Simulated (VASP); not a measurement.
**MgO: single point with r2SCAN**

MgO:

```
Mg O
1.0
     2.10220    2.10220    0.00000
    -2.10220    2.10220    0.00000
     0.00000    0.00000    4.20440
Mg O
2 2
Cartesian
  0.0000 0.0000 0.0000
  0.0000 2.1022 2.1022
  0.0000 2.1022 0.0000
  0.0000 0.0000 2.1022
```

- Program: VASP 6.6.1
- Task: single point
- Functional: r2SCAN
- Potentials or basis: VASP PAW PBE potentials, release 64 (Mg_sv, O)
- Cutoff: 920 eV
- k mesh: 8 × 8 × 6
- Occupations: gaussian, width 0.02 eV
- Spin: no spin polarisation

```yaml
Pressure: 0.7 GPa
Band_gap_on_the_k_mesh: 5.70 eV
```

Levels at points of the mesh, in eV from the valence-band top:
| k point | band 14 | band 15 | band 16 | band 17 | band 18 | band 19 |
| --- | --- | --- | --- | --- | --- | --- |
| (0.00, 0.00, 0.00) | 0.00 | 0.00 | 0.00 | 5.70 | 10.05 | 11.21 |
| (0.50, 0.00, 0.00) | -2.00 | -0.68 | -0.68 | 10.53 | 10.53 | 12.88 |
| (0.50, 0.50, 0.00) | -1.37 | -1.37 | -1.37 | 10.05 | 10.05 | 11.21 |
| (0.00, 0.00, 0.50) | -0.75 | -0.75 | -0.75 | 9.10 | 9.10 | 12.15 |
| (0.50, 0.00, 0.50) | -0.68 | -0.68 | -0.68 | 8.87 | 8.87 | 13.90 |
| (0.50, 0.50, 0.50) | -2.96 | -1.78 | -1.78 | 12.75 | 12.75 | 12.75 |

It took 4.2 min on 1 thread of Intel(R) Xeon(R) Platinum 8375C CPU @ 2.90GHz (Ice Lake), with other jobs on the host, peak memory 0.26 GiB.

Caveat: the PAW data sets were made with another functional, which shifts forces and pressure a little.
